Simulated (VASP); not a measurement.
Input of a VASP 6.6.1 run:

The input INCAR:

```
SYSTEM = BN
  ALGO = Normal
  EDIFF = 1E-8
  ENCUT = 520
  GGA = CA
  GGA_COMPAT = .False.
  ISIF = 2
  ISMEAR = -1
  LASPH = .True.
  LCHARG = .False.
  LEFG = .True.
  LREAL = .False.
  LWAVE = .False.
  NBANDS = 16
  NELM = 120
  PREC = Accurate
  SIGMA = 0.02
```

The input KPOINTS:

```
k-points
0
Gamma
  13 13 5
  0 0 0
```

Contents of POSCAR:

```
BN
1.0
    2.5400000000      0.0000000000      0.0000000000
   -1.2700000000      2.1997045256      0.0000000000
    0.0000000000      0.0000000000      6.5980000000
B N
2 2
Direct
    0.3333333333      0.6666666667      0.2500000000
    0.6666666667      0.3333333333      0.7500000000
    0.3333333333      0.6666666667      0.7500000000
    0.6666666667      0.3333333333      0.2500000000
```

Potentials or basis: VASP PAW LDA potentials, release 64 (B, N).

Launch:

```console
$ cat potpaw_LDA.64/B/POTCAR potpaw_LDA.64/N/POTCAR > POTCAR
$ mpirun -np 1 vasp_std > vasp.out
```

Estimate the band gap on the k mesh.

4.01 eV (least direct gap 4.37 eV).

Predict the pressure.

-13.7 GPa.

Stress tensor (GPa, compression positive):
```
-20.16   0.00   0.00
  0.00 -20.16   0.00
  0.00   0.00  -0.65
```

Caveat: the stress differs along the axes, from -20 to -1 GPa; without QUAD_EFG the Cq values of the log hold for a quadrupole moment of 1 mb, not for the nuclei. A k mesh can miss the band edges.

The VASP run behind this (4 atoms in its input) took 27 s on one MPI rank of Intel Xeon (Emerald Rapids). The host was shared with other jobs.
